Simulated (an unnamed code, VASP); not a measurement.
# Zn3S in VASP and in the unnamed code

```
Zn S
1.0
    -1.92295    1.92295    4.29542
     1.92295   -1.92295    4.29542
     1.92295    1.92295   -4.29542
Zn S
3 1
Cartesian
  0.0000 0.0000 4.2954
  1.9230 0.0000 2.1477
  0.0000 1.9230 2.1477
  0.0000 0.0000 0.0000
```

Alike in both runs: task relaxation of cell and atoms; functional PBE; k mesh 16 × 16 × 16; occupations gaussian, width 0.1 eV; no spin polarisation.

```csv
,VASP,unnamed code
version,VASP 6.6.1,unnamed code
potentials or method,"VASP PAW PBE potentials, release 64 (Zn, S)","scalar-relativistic, plane waves, PAW"
plane-wave cutoff (eV),600,420
valence electrons in the cell,42,42
```

|  | VASP | unnamed code | unnamed code less VASP |
| --- | --- | --- | --- |
| gap on the k mesh at the Fermi level, each at its own relaxed structure (eV) | none | none | - |
| relaxed volume (Å³/atom) | 18.08 | 18.15 | +0.069 |
| relaxed length of the cell vector where the two differ most in proportion (Å) | 6.271 | 6.307 | +0.0354 |

A gap of «none» marks a metal or a gap that the smearing closes.

Time and hardware:

- unnamed code: 12 min of wall time on 1 thread of an Arm Neoverse V1, started by `dft run input.yaml --threads 1 --pin off --max-ram 2560MiB --backend cpu --events-out ev --progress --plain --runs-dir out`.

Each time is that of a single run on a shared host, so it is rough. The unnamed code's time covers its whole relaxation, of 16 steps. The unnamed code was a development build.
